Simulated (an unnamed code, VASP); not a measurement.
One calculation of TiCd, two programs

```xyz
4
Lattice="2.9040 0.0000 0.0000 0.0000 2.9040 0.0000 0.0000 0.0000 9.0435" Properties=species:S:1:pos:R:3 pbc="T T T"
Ti    0.0000    1.4520    5.4985
Ti    1.4520    0.0000    3.5451
Cd    0.0000    1.4520    1.1757
Cd    1.4520    0.0000    7.8679
```

Change from the starting cell: zz strain of +1 %.

Alike in both runs: task single point; functional PBEsol; k mesh 11 × 11 × 4; occupations fermi-dirac, width 0.08 eV; no spin polarisation.

```csv
,VASP,unnamed code
version,VASP 6.6.1,unnamed code
potentials or method,"VASP PAW PBE potentials, release 64 (Ti_sv, Cd), cutoff 520 eV","all-electron LAPW, scalar-relativistic"
```

The unnamed code gave:

```
pressure (GPa)                                                : -4.1
traceless stress, the component that is largest in VASP (GPa) : -0.17
rms of the force components (eV/Å)                            : 0.106
```

Estimate VASP's values.

pressure (GPa): -3.9; traceless stress, the component that is largest in VASP (GPa): -0.20; rms of the force components (eV/Å): 0.109.

VASP's potentials were made for PBE, not for PBEsol. Atom by atom the forces differ by 0.010 eV/Å (rms over components). The unnamed code ran all-electron here, and VASP with PAW potentials.

Run times:

|  | VASP | unnamed code |
| --- | --- | --- |
| wall time | not given | 69 s |
| run on | 1 core | 1 thread |
| processor | virtual AMD Turin | Arm Neoverse V1 |
| launch command | `mpirun -np 1 vasp_std > vasp.out` | `dft run input.yaml --threads 1 --pin off --max-ram 4096MiB --backend cpu --events-out ev --progress --plain --runs-dir out` |

Each run was timed once on a host shared with other jobs, which can slow it. A time includes anything else that the run computed. The unnamed code was a development build. These times show the scale of the cost.
